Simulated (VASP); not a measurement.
# MgSi10N16 (a cell with a defect) in VASP: a series of runs

MgSi10N16 (a cell with a defect) is run at these levels: PBEsol, LDA; tasks: single point.

Everything below comes from runs of VASP 6.6.1. Logs are shortened: lines on timing, memory, paths and dates and some standing lists are left out, and cuts for length are marked.

## Step 1: The cell of the first run

The cell holds a defect, 27 atoms: a = 7.663 Å, b = 7.663 Å, c = 5.852 Å, α = 90.00°, β = 90.00°, γ = 120.00°.

## Step 2: Single point, PBEsol

The input, INCAR:

```
SYSTEM = MgSi10N16
ALGO = Normal
EDIFF = 1E-6
ENCUT = 520
GGA = PS
GGA_COMPAT = .False.
ISIF = 2
ISMEAR = -1
LASPH = .True.
LCHARG = .False.
LREAL = .False.
LWAVE = .False.
NBANDS = 80
NELECT = 126.0
NELM = 120
PREC = Accurate
SIGMA = 0.01
```

The input, KPOINTS:

```
Automatic mesh
0
Gamma
  1 1 1
  0.25 0.25 0.25
```

The input, POSCAR:

```
MgSi10N16
1.0
    7.6633883300      0.0000000000      0.0000000000
   -3.8316941700      6.6366889800      0.0000000000
    0.0000000000      0.0000000000      5.8522780000
Si Mg N
10 1 16
Direct
    0.2150646200      0.8370766100      0.3837720600
    0.8252690000      0.5847789000      0.1263436500
    0.1778551900      0.4191255000      0.3713756500
    0.5565365500      0.7063653000      0.3752117500
    0.7720491100      0.1630503900      0.1313865400
    0.2229457200      0.8329950600      0.8727380000
    0.8130693700      0.5760847300      0.6312485400
    0.1821837800      0.4062319700      0.8643834200
    0.5901881200      0.7606977500      0.8741837500
    0.7592900000      0.1628817700      0.6187165300
    0.4135433100      0.2386651100      0.1416487000
    0.3161361400      0.6801943500      0.3755714000
    0.6985792700      0.3338075200      0.1352487200
    0.9565029500      0.6655009500      0.3812091600
    0.2647771100      0.9506534500      0.1277787800
    0.6811559300      0.7051397500      0.1181082700
    0.3968012600      0.4182034300      0.3684648200
    0.0380152600      0.3145706300      0.1204518700
    0.6957609200      0.0089986000      0.3742798800
    0.3308876800      0.6714709100      0.8738415100
    0.6790165600      0.3272584800      0.6310428900
    0.9638730700      0.6609873700      0.8757577000
    0.2773856400      0.9643828900      0.6295186500
    0.6800793600      0.7070260000      0.6310718500
    0.3549174300      0.3366167400      0.8623975100
    0.0307831400      0.3160051400      0.6157703400
    0.7019887400      0.0227495900      0.8758187600
```

Potentials or basis: VASP PAW PBE potentials, release 64 (Si, Mg, N).

Started as:

```sh
$ cat potpaw_PBE.64/Si/POTCAR potpaw_PBE.64/Mg/POTCAR potpaw_PBE.64/N/POTCAR > POTCAR
$ mpirun -np 1 vasp_std > vasp.out
```

OUTCAR:

```text
SYSTEM = MgSi10N16
   EDIFF = 1E-6
   ENCUT = 520
   GGA = PS
   ISIF = 2
   ISMEAR = -1
   LASPH = .True.
   LREAL = .False.
   NELECT = 126.0
   NELM = 120
   PREC = Accurate

 ion  position               nearest neighbor table
   1  0.215  0.837  0.384-  23 1.67  15 1.68  12 1.73  14 1.75   6 2.86   6 2.99  11 3.02   2 3.03
                             7 3.07   3 3.07
   2  0.825  0.585  0.126-  13 1.67  14 1.73  22 1.73  16 1.76   7 2.90  11 2.94   7 2.96   4 3.02
                             1 3.03   5 3.05   6 3.05   9 3.11
   3  0.178  0.419  0.371-  17 1.68  12 1.73  26 1.75  18 1.76   4 2.62   8 2.89   8 2.97   5 3.06
                             1 3.07  11 3.08
   4  0.557  0.706  0.375-  12 1.75  24 1.77  16 1.78  17 1.92  19 2.01   3 2.62   9 2.94   9 2.95
                             7 3.01   2 3.02
   5  0.772  0.163  0.131-  13 1.66  19 1.75  27 1.76  18 1.77  10 2.85  10 3.00   2 3.05   3 3.06
                             9 3.07  11 3.08
   6  0.223  0.833  0.873-  23 1.67  15 1.69  22 1.75  20 1.80   1 2.86   1 2.99   2 3.05   7 3.09
                            11 3.12   8 3.13   9 3.13
   7  0.813  0.576  0.631-  21 1.65  22 1.75  14 1.75  24 1.75   2 2.90   2 2.96  10 2.98   4 3.01
                             9 3.06   1 3.07   6 3.09
   8  0.182  0.406  0.864-  25 1.66  20 1.77  26 1.77  18 1.78   3 2.89   9 2.94   3 2.97  11 3.11
                             6 3.13
   9  0.590  0.761  0.874-  24 1.72  16 1.73  27 1.75  20 1.75   4 2.94   8 2.94   4 2.95   7 3.06
                             5 3.07  10 3.07   2 3.11   6 3.13
  10  0.759  0.163  0.619-  21 1.66  19 1.76  27 1.77  26 1.81   5 2.85   7 2.98   5 3.00   9 3.07

  11  0.414  0.239  0.142-  15 1.91  13 1.93  25 1.94  17 1.96   2 2.94   1 3.02   5 3.08   3 3.08
                             8 3.11   6 3.12
  12  0.316  0.680  0.376-   1 1.73   3 1.73   4 1.75
  13  0.699  0.334  0.135-   5 1.66   2 1.67  11 1.93
  14  0.957  0.666  0.381-   2 1.73   1 1.75   7 1.75
  15  0.265  0.951  0.128-   1 1.68   6 1.69  11 1.91
  16  0.681  0.705  0.118-   9 1.73   2 1.76   4 1.78
  17  0.397  0.418  0.368-   3 1.68   4 1.92  11 1.96
  18  0.038  0.315  0.120-   3 1.76   5 1.77   8 1.78
  19  0.696  0.009  0.374-   5 1.75  10 1.76   4 2.01
  20  0.331  0.671  0.874-   9 1.75   8 1.77   6 1.80
  21  0.679  0.327  0.631-   7 1.65  10 1.66
  22  0.964  0.661  0.876-   2 1.73   7 1.75   6 1.75
  23  0.277  0.964  0.630-   1 1.67   6 1.67
  24  0.680  0.707  0.631-   9 1.72   7 1.75   4 1.77
  25  0.355  0.337  0.862-   8 1.66  11 1.94
  26  0.031  0.316  0.616-   3 1.75   8 1.77  10 1.81
  27  0.702  0.023  0.876-   9 1.75   5 1.76  10 1.77

  LATTYP: Found a hexagonal cell.
 ALAT       =     7.6633883300
 C/A-ratio  =     0.7636671597

  Lattice vectors:

 A1 = (   7.6633883300,   0.0000000000,   0.0000000000)
 A2 = (  -3.8316941700,   6.6366889800,   0.0000000000)
 A3 = (   0.0000000000,   0.0000000000,   5.8522780000)

Analysis of symmetry for initial positions (statically):
=====================================================================
 Subroutine PRICEL returns:
 Original cell was already a primitive cell.

 Routine SETGRP: Setting up the symmetry group for a
 hexagonal supercell.

 Subroutine GETGRP returns: Found  1 space group operations
 (whereof  1 operations were pure point group operations)
 out of a pool of 24 trial point group operations.

The static configuration has the point symmetry C_1 .

Analysis of symmetry for dynamics (positions and initial velocities):
=====================================================================
 Subroutine PRICEL returns:
 Original cell was already a primitive cell.

 Routine SETGRP: Setting up the symmetry group for a
 hexagonal supercell.

 Subroutine GETGRP returns: Found  1 space group operations
 (whereof  1 operations were pure point group operations)
 out of a pool of 24 trial point group operations.

The dynamic configuration has the point symmetry C_1 .

 Subroutine INISYM returns: Found  1 space group operations
 (whereof  1 operations are pure point group operations),
 and found     1 'primitive' translations

----------------------------------------------------------------------------------------

                                     Primitive cell

  volume of cell :     297.6441

  direct lattice vectors                    reciprocal lattice vectors
     7.663388330  0.000000000  0.000000000     0.130490582  0.075338772  0.000000000
    -3.831694170  6.636688980  0.000000000     0.000000000  0.150677545  0.000000000
     0.000000000  0.000000000  5.852278000     0.000000000  0.000000000  0.170873632

  length of vectors
     7.663388330  7.663388339  5.852278000     0.150677545  0.150677545  0.170873632

  position of ions in fractional coordinates (direct lattice)
     0.215064620  0.837076610  0.383772060
     0.825269000  0.584778900  0.126343650
     0.177855190  0.419125500  0.371375650
     0.556536550  0.706365300  0.375211750
     0.772049110  0.163050390  0.131386540
     0.222945720  0.832995060  0.872738000
[... 19 lines left out ...]
     0.030783140  0.316005140  0.615770340
     0.701988740  0.022749590  0.875818760

  ion indices of the primitive-cell ions
   primitive index   ion index
                 1           1
                 2           2
                 3           3
                 4           4
                 5           5
                 6           6
[... 19 lines left out ...]
                26          26
                27          27

----------------------------------------------------------------------------------------

 KPOINTS: Automatic mesh

Automatic generation of k-mesh.
 Grid dimensions read from file:
 generate k-points for:    1    1    1

 Generating k-lattice:

  Cartesian coordinates                     Fractional coordinates (reciprocal lattice)
     0.130490582  0.075338772  0.000000000     1.000000000  0.000000000  0.000000000
     0.000000000  0.150677545  0.000000000     0.000000000  1.000000000  0.000000000
     0.000000000  0.000000000  0.170873632     0.000000000  0.000000000  1.000000000

  Length of vectors
     0.150677545  0.150677545  0.170873632

  Shift w.r.t. Gamma in fractional coordinates (k-lattice)
     0.250000000  0.250000000  0.250000000

 Subroutine IBZKPT returns following result:
 ===========================================

 Found      6 irreducible k-points:

 Following reciprocal coordinates:
            Coordinates               Weight
  0.250000  0.250000  0.250000      2.000000
 -0.250000  0.500000  0.250000      2.000000
  0.500000  0.250000  0.250000      2.000000
 -0.250000 -0.250000  0.250000      2.000000
  0.250000  0.500000  0.250000      2.000000
  0.500000 -0.250000  0.250000      2.000000
   k-points           NKPTS =      6   k-points in BZ     NKDIM =      6   number of bands    NBANDS=     80
   number of dos      NEDOS =    301   number of ions     NIONS =     27
   total plane-waves  NPLWV = 172800
   dimension x,y,z NGX =    60 NGY =   60 NGZ =   48
   dimension x,y,z NGXF=   120 NGYF=  120 NGZF=   96
   ions per type =              10   1  16
   NGX,Y,Z   is equivalent  to a cutoff of  13.02, 13.02, 13.64 a.u.
   NGXF,Y,Z  is equivalent  to a cutoff of  26.03, 26.03, 27.27 a.u.
 SYSTEM =  MgSi10N16
   PREC   = accura    normal or accurate (medium, high low for compatibility)
   ISTART =      0    job   : 0-new  1-cont  2-samecut
   ICHARG =      2    charge: 1-file 2-atom 10-const
   ISPIN  =      1    spin polarized calculation?
   LNONCOLLINEAR =      F non collinear calculations
   LSORBIT =      F    spin-orbit coupling
   LASPH  =      T    aspherical Exc in radial PAW
   ENCUT  =  520.0 eV  38.22 Ry    6.18 a.u.  14.25 14.25 10.88*2*pi/ulx,y,z
   NELM   =    120;   NELMIN=  2; NELMDL= -5     # of ELM steps
   EDIFF  = 0.1E-05   stopping-criterion for ELM
   LREAL  =      F    real-space projection
   EDIFFG = 0.1E-04   stopping-criterion for IOM
   NSW    =      0    number of steps for IOM
   IBRION =     -1    ionic relax: 0-MD 1-quasi-New 2-CG
   NFREE  =      0    steps in history (QN), initial steepest desc. (CG)
   ISIF   =      2    stress and relaxation
   ISYM   =      2    0-nonsym 1-usesym 2-fastsym
   POTIM  = 0.5000    time-step for ionic-motion
   TEBEG  =    0.0;   TEEND  =   0.0 temperature during run
   PSTRESS=    0.0 pullay stress
   NELECT =     126.0000    total number of electrons
   NUPDOWN=      -1.0000    fix difference up-down
   EMIN   =  10.00;   EMAX   =-10.00  energy-range for DOS
   EFERMI =   0.00;   METHOD = LEGACY
   ISMEAR =    -1;   SIGMA  =   0.01  broadening in eV -4-tet -1-fermi 0-gaus
   EFERMI_NEDOS =   21; number of points for ismear=-14 and -15
   IALGO  =     38    algorithm
   IMIX   =      4    mixing-type and parameters
     AMIX     =   0.40;   BMIX     =  1.00
     AMIX_MAG =   1.60;   BMIX_MAG =  1.00
  volume/ion in A,a.u.               =      11.02        74.39
  Fermi-wavevector in a.u.,A,eV,Ry     =   1.229228  2.322905 20.558438  1.511003
  Thomas-Fermi vector in A             =   2.364124
   LORBIT       =      0    0 simple, 1 ext, 2 COOP (PROOUT), +10 PAW based schemes
   GGA     = PS    functional components
   LHFCALC =     F    Hartree Fock is set to
   AEXX    =    0.0000 exact exchange contribution
   IVDW    =     0    specifies the selected vdW correction
   LEPSILON=     F    determine dielectric tensor
   LRPA    =     F    only Hartree local field effects (RPA)
 non-spin polarized calculation
  energy-cutoff  :      520.00
  volume of cell :      297.64
 maximum number of plane-waves:      8005
 NGX is ok and might be reduce to    60
   NGX = 29   NGY = 29   NGZ = 21

 number of electron     126.0000002 magnetization

 Free energy of the ion-electron system (eV)
  ---------------------------------------------------
  ext. energy  EPLUGINS =         0.00000000
  ---------------------------------------------------
  free energy    TOTEN  =      -191.75920887 eV

  energy without entropy =     -191.75865315  energy(sigma->0) =     -191.75893101

 E-fermi :   5.7212     XC(G=0): -10.8465

 val. band max:        5.6759813221   @ k =  -0.2500  -0.2500   0.2500
 cond. band min:       5.7647512860   @ k =  -0.2500  -0.2500   0.2500
 fundamental gap:      0.0887699638
 Fermi energy:         5.7211620723

 k-point     1 :       0.2500    0.2500    0.2500
  band No.  band energies     occupation
      1     -12.1732      2.00000
      2     -11.7198      2.00000
      3     -11.1969      2.00000
      4     -10.8915      2.00000
      5     -10.4891      2.00000
      6     -10.1488      2.00000
[... 67 lines left out ...]
     74      11.8871      0.00000
     75      12.0358      0.00000

 k-point     2 :      -0.2500    0.5000    0.2500
  band No.  band energies     occupation
      1     -12.2043      2.00000
      2     -11.7064      2.00000
      3     -11.1371      2.00000
      4     -10.8485      2.00000
      5     -10.4521      2.00000
      6     -10.2793      2.00000
[... 304 lines left out ...]
 k-point     6 :       0.5000   -0.2500    0.2500
  band No.  band energies     occupation
      1     -12.1069      2.00000
      2     -11.8386      2.00000
      3     -11.1718      2.00000
      4     -10.8173      2.00000
      5     -10.5997      2.00000
      6     -10.1055      2.00000
[... 67 lines left out ...]
     74      11.8502      0.00000
     75      12.0589      0.00000
 [bands above 75 left out]

------------------------ aborting loop because EDIFF is reached ----------------------------------------

  FORCE on cell =-STRESS in cart. coord.  units (eV):
  Direction    XX          YY          ZZ          XY          YZ          ZX
  --------------------------------------------------------------------------------------
  -------------------------------------------------------------------------------------
  Total       54.1209381     48.5127062     34.0854447     -1.2252100     -0.8861521     -0.0666470
  in kB      291.3256009    261.1372565    183.4772827     -6.5951379     -4.7700354     -0.3587519
  external PRESSURE =     245.3133800 kB  Pullay stress =       0.0000000 kB

 VOLUME and BASIS-vectors are now :
 -----------------------------------------------------------------------------
  energy-cutoff  :      520.00
  volume of cell :      297.64
      direct lattice vectors                 reciprocal lattice vectors
     7.663388330  0.000000000  0.000000000     0.130490582  0.075338772  0.000000000
    -3.831694170  6.636688980  0.000000000     0.000000000  0.150677545  0.000000000
     0.000000000  0.000000000  5.852278000     0.000000000  0.000000000  0.170873632

 POSITION                                       TOTAL-FORCE (eV/Angst)
 -----------------------------------------------------------------------------------
     -1.55930      5.55542      2.24594         0.070656     -0.050968      0.265898
      4.08366      3.88100      0.73940        -0.044009      0.131872     -0.027660
     -0.24299      2.78161      2.17339        -0.122316      0.091764     -0.014570
      1.55838      4.68793      2.19584        -0.045810     -0.054165      0.008855
      5.29175      1.08211      0.76891         0.190751     -0.083763     -0.022360
     -1.48326      5.52833      5.10751         0.045802     -0.055292     -0.164241
[... 19 lines left out ...]
     -0.97493      2.09723      3.60366        -0.130139     -0.050587      0.246095
      5.29244      0.15098      5.12553        -0.017773      0.128090     -0.012220
 -----------------------------------------------------------------------------------
    total drift:                               -0.000686     -0.000882     -0.000134

  FREE ENERGIE OF THE ION-ELECTRON SYSTEM (eV)
  ---------------------------------------------------
  free  energy   TOTEN  =      -191.7592088718 eV

  energy  without entropy=     -191.7586531493  energy(sigma->0) =     -191.75893101
```

Run time: 6 min. Hardware: 1 thread of Intel Xeon 8481C, shared host; peak memory 0.46 GiB.

What came out:

| Quantity | Value |
| --- | --- |
| Free energy | -191.7592 eV |
| Largest force | 0.283 eV/Å |

Forces in eV/Å, atoms in the order of the input:
```
Si   0.071 -0.051  0.266
Si  -0.044  0.132 -0.028
Si  -0.122  0.092 -0.015
Si  -0.046 -0.054  0.009
Si   0.191 -0.084 -0.022
Si   0.046 -0.055 -0.164
Si  -0.033  0.080 -0.116
Si  -0.042  0.126 -0.007
Si  -0.023 -0.184  0.046
Si   0.120 -0.046 -0.060
Mg  -0.024  0.039  0.015
N    0.023 -0.052  0.056
N    0.028  0.042 -0.129
N    0.023  0.018  0.004
N    0.062 -0.046 -0.059
N    0.004 -0.022  0.044
N    0.215 -0.009 -0.058
N   -0.143 -0.074  0.150
N   -0.027  0.074 -0.049
N   -0.160 -0.004  0.077
N    0.000  0.038 -0.156
N    0.029  0.010  0.006
N    0.071 -0.129 -0.054
N   -0.024 -0.051 -0.008
N   -0.045  0.132  0.017
N   -0.130 -0.051  0.246
N   -0.018  0.128 -0.012
```

Caveat: the cell carries a net charge on a neutralising background, which shifts energy and pressure; the cell is charged against a uniform background, so pressure and absolute levels hang on convention; the PAW data sets were made with another functional, which shifts forces and pressure a little.

## Step 3: Single point, LDA

The input, INCAR:

```
SYSTEM = MgSi10N16
PREC = Accurate ; ENCUT = 520
EDIFF = 1E-6 ; ISMEAR = -1
SIGMA = 0.01 ; LREAL = .FALSE.
LASPH = .TRUE. ; NELM = 120
ALGO = Normal ; ISIF = 2
LWAVE = .FALSE. ; LCHARG = .FALSE.
GGA = CA ; NBANDS = 80
NELECT = 126.0 ; GGA_COMPAT = .FALSE.
```

KPOINTS is that of step 2.

The input, POSCAR:

```
MgSi10N16
1.0
    7.6633883300      0.0000000000      0.0000000000
   -3.8316941700      6.6366889800      0.0000000000
    0.0000000000      0.0000000000      5.8522780000
Si Mg N
10 1 16
Direct
    0.2217632800      0.8332214300      0.3742138300
    0.8118523800      0.5764804200      0.1327526100
    0.1806803600      0.4062811700      0.3650913100
    0.5888781500      0.7611748900      0.3756427700
    0.7578219900      0.1632383300      0.1199806900
    0.2139342300      0.8375862800      0.8849528300
    0.8240049000      0.5851825600      0.6278873900
    0.1763899400      0.4193448200      0.8724234000
    0.5549081700      0.7062814200      0.8767564800
    0.7705732900      0.1633089200      0.6327466800
    0.4122071800      0.2396381300      0.6420743400
    0.3295578800      0.6715200400      0.3750630700
    0.6776591700      0.3276921100      0.1327385700
    0.9626298200      0.6615207800      0.3773110300
    0.2764674800      0.9645026900      0.1309296100
    0.6786123600      0.7071920800      0.1326600100
    0.3523013100      0.3352640800      0.3619577900
    0.0291501500      0.3164423900      0.1166217700
    0.7006101700      0.0231003200      0.3771549200
    0.3147070300      0.6804260700      0.8765958000
    0.6972457600      0.3342141100      0.6369302700
    0.9552705200      0.6661852800      0.8826662200
    0.2638848400      0.9513292700      0.6290421600
    0.6793749500      0.7050136400      0.6194994100
    0.3952461300      0.4182448700      0.8703975500
    0.0366960900      0.3147993500      0.6213285900
    0.6944395700      0.0092636300      0.8756206400
```

Potentials or basis: VASP PAW LDA potentials, release 64 (Si, Mg, N).

Started as:

```sh
$ cat potpaw_LDA.64/Si/POTCAR potpaw_LDA.64/Mg/POTCAR potpaw_LDA.64/N/POTCAR > POTCAR
$ mpirun -np 1 vasp_std > vasp.out
```

It took 5.5 min on 1 thread of Intel Xeon (Emerald Rapids), shared host; peak memory 0.39 GiB.

The run converged. Its results:

```yaml
Free_energy: -203.6181 eV
Largest_force: 0.482 eV/Å
```

Forces in eV/Å, atoms in the order of the input:
```
Si  -0.003  0.003 -0.161
Si  -0.066  0.034 -0.116
Si   0.082  0.091 -0.014
Si   0.021 -0.109  0.030
Si   0.057 -0.007 -0.044
Si   0.082 -0.032  0.252
Si  -0.056  0.089 -0.024
Si   0.001  0.115 -0.007
Si  -0.033 -0.076  0.016
Si   0.151 -0.032 -0.035
Mg   0.013  0.063 -0.019
N   -0.107 -0.042  0.072
N    0.268  0.161 -0.169
N   -0.004 -0.002  0.021
N    0.111 -0.466 -0.054
N   -0.098 -0.143  0.022
N   -0.267  0.193  0.142
N   -0.127  0.033  0.235
N   -0.030  0.132 -0.004
N    0.051 -0.138  0.060
N    0.121  0.091 -0.136
N    0.019 -0.004 -0.017
N    0.117 -0.168 -0.034
N   -0.058 -0.104  0.025
N   -0.027  0.085 -0.160
N   -0.162  0.001  0.180
N   -0.058  0.235 -0.058
```

Levels at points of the mesh, in eV from the Fermi level:
```
           k point  band 59  band 60  band 61  band 62  band 63  band 64  band 65  band 66  band 67  band 68
(0.25, 0.25, 0.25)    -0.91    -0.64    -0.35    -0.25    -0.13     0.17     4.56     4.70     4.92     4.99
```

Caveat: the cell carries a net charge on a neutralising background, which shifts energy and pressure; the cell is charged against a uniform background, so pressure and absolute levels hang on convention.
